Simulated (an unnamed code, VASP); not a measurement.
**Zr4Si3: VASP beside the unnamed code**

INCAR

```
PREC = Accurate
ENCUT = 600
EDIFF = 1E-6
ISMEAR = 0
SIGMA = 0.2
LREAL = F
LASPH = T
NELM = 60
ALGO = Fast
ISIF = 3
LWAVE = F
LCHARG = F
GGA = PE
IBRION = 2
NSW = 36
EDIFFG = -0.08
```

File KPOINTS:

```
Automatic mesh
0
Gamma
  3 3 3
```

File POSCAR:

```
Zr4Si3
1.0
   -3.7750000000      3.7750000000      3.7750000000
    3.7750000000     -3.7750000000      3.7750000000
    3.7750000000      3.7750000000     -3.7750000000
Zr Si
8 6
Direct
    0.5000000000      0.0000000000      0.8600000000
    0.0000000000      0.3600000000      0.5000000000
    0.8600000000      0.5000000000      0.0000000000
    0.5000000000      0.0000000000      0.3600000000
    0.1400000000      0.1400000000      0.1400000000
    0.0000000000      0.8600000000      0.5000000000
    0.3600000000      0.5000000000      0.0000000000
    0.6400000000      0.6400000000      0.6400000000
    0.6250000000      0.3750000000      0.2500000000
    0.1250000000      0.7500000000      0.8750000000
    0.7500000000      0.8750000000      0.1250000000
    0.8750000000      0.1250000000      0.7500000000
    0.3750000000      0.2500000000      0.6250000000
    0.2500000000      0.6250000000      0.3750000000
```

Input for the unnamed code:

```yaml
crystal:
  lattice:
    - [-3.775, 3.775, 3.775]
    - [3.775, -3.775, 3.775]
    - [3.775, 3.775, -3.775]
  atoms:
    - { symbol: Zr, position: [0.5, 0.0, 0.86] }
    - { symbol: Zr, position: [0.0, 0.36, 0.5] }
    - { symbol: Zr, position: [0.86, 0.5, 0.0] }
    - { symbol: Zr, position: [0.5, 0.0, 0.36] }
    - { symbol: Zr, position: [0.14, 0.14, 0.14] }
    - { symbol: Zr, position: [0.0, 0.86, 0.5] }
    - { symbol: Zr, position: [0.36, 0.5, 0.0] }
    - { symbol: Zr, position: [0.64, 0.64, 0.64] }
    - { symbol: Si, position: [0.625, 0.375, 0.25] }
    - { symbol: Si, position: [0.125, 0.75, 0.875] }
    - { symbol: Si, position: [0.75, 0.875, 0.125] }
    - { symbol: Si, position: [0.875, 0.125, 0.75] }
    - { symbol: Si, position: [0.375, 0.25, 0.625] }
    - { symbol: Si, position: [0.25, 0.625, 0.375] }
basis:
  ecutwfc: 420
kpoints:
  mp_grid: { grid: [3, 3, 3] }
hamiltonian:
  xc: pbe
scf:
  occupations: { method: gaussian, width: 0.2 }
  lower_state_search: "off"
output:
  forces: true
  stress: true
  eigenvalues: true
relax:
  adjacent_minimum: "off"
  f_tol: 0.08
  max_steps: 16
  cell: { stress_tol: 0.8 }
```

Alike in both runs: task relaxation of cell and atoms; functional PBE; k mesh 3 × 3 × 3; occupations gaussian, width 0.2 eV; no spin polarisation.

|  | VASP | unnamed code |
| --- | --- | --- |
| version | VASP 6.6.1 | unnamed code |
| potentials or method | VASP PAW PBE potentials, release 64 (Zr_sv, Si) | scalar-relativistic, plane waves, PAW |
| plane-wave cutoff (eV) | 600 | 420 |
| valence electrons in the cell | 120 | 120 |

The unnamed code gave:

```
gap on the k mesh at the Fermi level, each at its own relaxed structure (eV)  : none
relaxed volume (Å³/atom)                                                      : 19.10
relaxed length of the cell vector where the two differ most in proportion (Å) : 7.030
```

What did VASP give for the same quantities?

gap on the k mesh at the Fermi level, each at its own relaxed structure (eV): none; relaxed volume (Å³/atom): 19.12; relaxed length of the cell vector where the two differ most in proportion (Å): 7.032.

A gap of «none» marks a metal or a gap that the smearing closes.

The k mesh is coarse, so the values compare programs but aren't converged. Noted on VASP's run: the volume moved by over 15 %.

Run times:

- unnamed code: 26 s of wall time on 1 thread of an Intel Xeon Platinum 8488C (Sapphire Rapids), started by `dft run input.yaml --threads 1 --pin off --max-ram 2560MiB --backend cpu --events-out ev --progress --plain --runs-dir out`.

Each run was timed once on a host shared with other jobs, which can slow it. The unnamed code's time covers its whole relaxation, of 5 steps. The unnamed code was a development build. These times show the scale of the cost.
